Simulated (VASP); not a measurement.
Crystal: NbC2.

```
Nb C
1.0
     2.73261    0.00000    0.00000
    -1.36631    2.36651    0.00000
     0.00000    0.00000   10.62691
Nb C
2 4
Direct
  0.33333 0.66667 0.25000
  0.66667 0.33333 0.75000
  0.33333 0.66667 0.62300
  0.66667 0.33333 0.12300
  0.33333 0.66667 0.87700
  0.66667 0.33333 0.37700
```

The cell was generated, and may not be a known phase.

- Program: VASP 6.6.1
- Task: relaxation of cell and atoms
- Functional: PBE
- Potentials or basis: VASP PAW PBE potentials, release 64 (Nb_sv, C)
- Cutoff: 600 eV
- k mesh: 6 × 6 × 2
- Occupations: gaussian, width 0.1 eV
- Spin: no spin polarisation

At the start: pressure 45.7 GPa; volume 11.45 Å³/atom.

Problem. How do energy, volume and symmetry change on relaxing?

Solution. Over 24 steps the energy falls by 1913.1 meV/atom and the volume is 11.82 Å³/atom (+3.2 %); space group P6_3/mmc (No. 194, to 0.1 Å) before and after.

The path:
```
step  energy change (eV)  largest force (eV/Å)  pressure (GPa)  volume (Å³)
   1              0.0000                0.7307           45.67        68.72
   2             -1.0175                3.7386          -27.89       105.43
   3             -2.8876                2.5724           -9.37        86.53
   4             -5.5821                2.3542          -10.47        87.34
   5             -8.9723                8.4296           -1.23        79.89
   6             -6.7583                2.9687          -17.10        86.38
   7             -8.5394                2.3847          -19.56        83.94
   8             -9.3172                0.7104          -17.11        82.12
   9             -9.6526                1.1037          -13.83        81.06
  10            -10.1984                7.6098           31.10        64.83
  11            -10.4979                5.1566            9.90        70.01
  12            -10.9043                3.4095           13.73        67.45
  13            -11.0166                1.5407           21.44        64.74
  14            -11.0231                1.8757           19.72        65.22
  15            -11.2127                0.7854           11.90        66.77
  16            -11.3190                0.7905           -0.18        69.63
  17            -11.3208                0.6415            1.00        69.32
  18            -11.3907                0.3439            0.21        69.89
  19            -11.4672                0.5570           -1.11        71.37
  20            -11.4675                0.4928           -1.06        71.27
  21            -11.4762                0.1622           -1.11        71.20
  22            -11.4779                0.0713           -1.14        71.16
  23            -11.4789                0.0175           -0.32        70.95
  24            -11.4789                0.0310           -0.20        70.91
```

Final structure:
```yaml
crystal:
  lattice:
    - [3.77632, 0.00000, 0.00000]
    - [-1.88816, 3.27039, 0.00000]
    - [0.00000, 0.00000, 5.74202]
  atoms:
    - { symbol: Nb, position: [0.33333, 0.66667, 0.25000] }
    - { symbol: Nb, position: [0.66667, 0.33333, 0.75000] }
    - { symbol: C, position: [0.33333, 0.66667, 0.63274] }
    - { symbol: C, position: [0.66667, 0.33333, 0.13274] }
    - { symbol: C, position: [0.33333, 0.66667, 0.86726] }
    - { symbol: C, position: [0.66667, 0.33333, 0.36726] }
```

Caveat: the k points lie up to 0.55 Å⁻¹ apart in the final cell, too coarse for converged energies and pressures of a metal; a cell axis changed by over 15 % at a fixed basis, so the end point is rough.

The PBE cell relaxation behind this (6 atoms in its input) needed 5.6 min (wall time) on one MPI rank of Intel Xeon 6975P-C (Granite Rapids). The command was `mpirun -np 1 vasp_std > vasp.out`. The host was shared, so the time is rough.
